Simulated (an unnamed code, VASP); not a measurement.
**Pt: VASP beside the unnamed code**

Contents of INCAR:

```
SYSTEM = Pt
ALGO = Fast
EDIFF = 1E-6
ENCUT = 520
GGA = PE
ISIF = 2
ISMEAR = 0
LASPH = .True.
LCHARG = .False.
LREAL = .False.
LWAVE = .False.
NBANDS = 11
NELM = 80
PREC = Accurate
SIGMA = 0.15
```

The input KPOINTS:

```
k-points
0
Gamma
  20 20 20
  0 0 0
```

The input POSCAR:

```
Pt
1.0
   -0.0992482356      1.9948895351      1.9948895351
    1.9948895351     -0.0992482356      1.9948895351
    1.9948895351      1.9948895351     -0.0992482356
Pt
1
Direct
    0.0000000000      0.0000000000      0.0000000000
```

Input for the unnamed code:

```yaml
crystal:
  lattice:
    - [-0.0992482356, 1.9948895351, 1.9948895351]
    - [1.9948895351, -0.0992482356, 1.9948895351]
    - [1.9948895351, 1.9948895351, -0.0992482356]
  atoms:
    - { symbol: Pt, position: [0.0, 0.0, 0.0] }
basis:
  ecutwfc: 420
kpoints:
  mp_grid: { grid: [20, 20, 20] }
hamiltonian:
  xc: pbe
  pseudopotentials: { kind: paw, paw: { folder: soft_1 } }
scf:
  occupations: { method: gaussian, width: 0.15 }
output:
  forces: true
  stress: true
  eigenvalues: true
  write_density: true
  write_potential: true
  elf: true
  volumetric_format: npy
```

Change from the starting cell: equal engineering shear yz, xz and xy -0.0500, equal normal strain along x, y and z +0.0300.

Alike in both runs: task single point; functional PBE; k mesh 20 × 20 × 20; occupations gaussian, width 0.15 eV; no spin polarisation.

|  | VASP | unnamed code |
| --- | --- | --- |
| version | VASP 6.6.1 | unnamed code |
| potentials or method | VASP PAW PBE potentials, release 64 (Pt) | scalar-relativistic, plane waves, PAW |
| plane-wave cutoff (eV) | 520 | 420 |
| valence electrons in the cell | 10 | 18 |

```tsv
	VASP	unnamed code	unnamed code less VASP
gap on the k mesh at the Fermi level (eV)	none	none	-
pressure (GPa)	-16.2	-15.9	+0.30
traceless stress, the component that is largest in VASP (GPa)	1.85	1.85	+0.002
```

A gap of «none» marks a metal or a gap that the smearing closes. VASP's potentials hold 10 valence electrons a cell and the unnamed code's 18, so a difference there can come from the potentials and not from the codes.

Spin-orbit coupling is off throughout.

Time and hardware:

- unnamed code: 24 s of wall time on 1 thread of an Arm Neoverse N1, started by `dft run input.yaml --threads 1 --pin off --max-ram 2048MiB --backend cpu --events-out ev --progress --plain --runs-dir out`.

Each time is that of a single run on a shared host, so it is rough. A run may also have computed things that aren't shown. The unnamed code was a development build. These times show the scale of the cost.
